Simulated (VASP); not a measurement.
Wanted: the native input for a VASP 6.6.1 run.

| Property | Result |
| --- | --- |
| Task | single point |
| Functional | PBE |
| Dispersion | D3(BJ) |
| Potentials or basis | VASP PAW PBE potentials, release 64 (Mg, Se) |
| Cutoff | 520 eV |
| k mesh | 6 × 6 × 1 |
| Occupations | gaussian, width 0.02 eV |
| Spin | no spin polarisation |
| Dipole correction | yes |
| Further INCAR settings | ALGO = Normal; EDIFF = 1e-06; NBANDS = 11; NELMDL = -8 |

The structure of MgSe lies in POSCAR:

```
MgSe
1.0
    4.4140000000      0.0000000000      0.0000000000
   -2.2070000000      3.8226361323      0.0000000000
    0.0000000000      0.0000000000     28.0000000000
Mg Se
1 1
Direct
    0.3333333333      0.6666666667      0.5051071429
    0.6666666667      0.3333333333      0.4948928571
```

The input as run:

INCAR

```
  ALGO = Normal
  DIPOL = 0.5 0.5 0.500
  EDIFF = 1E-6
  ENCUT = 520
  GGA = PE
  GGA_COMPAT = False
  IDIPOL = 3
  ISIF = 2
  ISMEAR = 0
  IVDW = 12
  LASPH = True
  LCHARG = False
  LDIPOL = True
  LREAL = False
  LWAVE = False
  NBANDS = 11
  NELM = 120
  NELMDL = -8
  PREC = Accurate
  SIGMA = 0.02
```

KPOINTS

```
k-points
0
Gamma
  6 6 1
```

Potentials or basis: VASP PAW PBE potentials, release 64 (Mg, Se).

Command:

```console
$ cat potpaw_PBE.64/Mg/POTCAR potpaw_PBE.64/Se/POTCAR > POTCAR
$ mpirun -np 1 vasp_std > vasp.out
```

It gave:

```yaml
Largest_force: 0.268 eV/Å
Band_gap_on_the_k_mesh: 2.40 eV (least direct gap 2.88 eV)
Dispersion_energy_per_atom: -0.112 eV
```

Run time: 2.3 min on 1 thread of Intel(R) Xeon(R) Processor (Emerald Rapids), with other jobs on the host, peak memory 0.58 GiB.
